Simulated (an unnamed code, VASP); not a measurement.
**One calculation of AlN, two programs**

File POSCAR:

```
AlN
1.0
    0.0000000000      2.0188684521      2.0996231902
    2.0188684521      0.0000000000      2.0996231902
    2.0188684521      2.0188684521      0.0000000000
Al N
1 1
Direct
    0.0000000000      0.0000000000      0.0000000000
    0.5000000000      0.5000000000      0.5000000000
```

The input INCAR.step1:

```
SYSTEM = AlN
PREC = Accurate
ENCUT = 520
EDIFF = 1E-5
ISMEAR = 0
SIGMA = 0.01
LREAL = .FALSE.
LASPH = .TRUE.
NELM = 60
ALGO = Normal
ISIF = 2
LWAVE = .TRUE.
LCHARG = .FALSE.
NBANDS = 11
GGA = PE
```

Contents of INCAR.step2:

```
SYSTEM = AlN
PREC = Accurate
ENCUT = 520
EDIFF = 1E-7
ISMEAR = 0
SIGMA = 0.01
LREAL = .FALSE.
LASPH = .TRUE.
NELM = 60
ALGO = Normal
ISIF = 2
LWAVE = .FALSE.
LCHARG = .FALSE.
GGA = PE
LHFCALC = .TRUE.
HFSCREEN = 0.2079
PRECFOCK = Normal
NBANDS = 11
ISTART = 1
```

File KPOINTS:

```
regular mesh
0
G
  8 8 8
  0 0 0
```

Input for the unnamed code:

```yaml
crystal:
  lattice:
    - [0.0, 2.0188684521, 2.0996231902]
    - [2.0188684521, 0.0, 2.0996231902]
    - [2.0188684521, 2.0188684521, 0.0]
  atoms:
    - { symbol: Al, position: [0.0, 0.0, 0.0] }
    - { symbol: "N", position: [0.5, 0.5, 0.5] }
kpoints:
  mp_grid: { grid: [8, 8, 8] }
  band_path:
    path:
      - [0.0, 0.0, 0.0]
      - [0.5, 0.0, 0.5]
      - [0.625, 0.25, 0.625]
      - [0.375, 0.375, 0.75]
      - [0.5, 0.5, 0.5]
      - [0.5, 0.25, 0.75]
      - [0.0, 0.5, 0.5]
    npoints: 1
hamiltonian:
  xc: hse06
scf:
  occupations: { method: fixed }
  n_extra_bands: 4
output:
  forces: true
  stress: true
  eigenvalues: true
```

Change from the starting cell: uniaxial_z strain +4.0%.

Alike in both runs: task single point; functional HSE06; k mesh 8 × 8 × 8; no spin polarisation.

|  | VASP | unnamed code |
| --- | --- | --- |
| version | VASP 6.6.1 | unnamed code |
| potentials or method | VASP PAW PBE potentials, release 64 (Al, N) | plane waves, PAW |
| plane-wave cutoff (eV) | 520 | 420 |
| occupations | gaussian, width 0.01 eV | fixed |
| valence electrons in the cell | 8 | 8 |

VASP gave:

| Quantity | Value |
| --- | --- |
| gap on the k mesh at the Fermi level (eV) | 5.29 |
| pressure (GPa) | -10.7 |
| traceless stress, the component that is largest in VASP (GPa) | -5.33 |

Question: Estimate the unnamed code's values.

Answer: gap on the k mesh at the Fermi level (eV): 5.36; pressure (GPa): -10.8; traceless stress, the component that is largest in VASP (GPa): -5.39.

The unnamed code's warnings: stress exchange threshold loose, stress scf threshold loose.

Time and hardware:

- unnamed code: 21 s of wall time on 1 NVIDIA H100 GPU, with 2 threads of an AMD EPYC 7R13 (Zen 3).

Each time is that of a single run on a shared host, so it is rough. A time includes anything else that the run computed. The unnamed code was a development build.
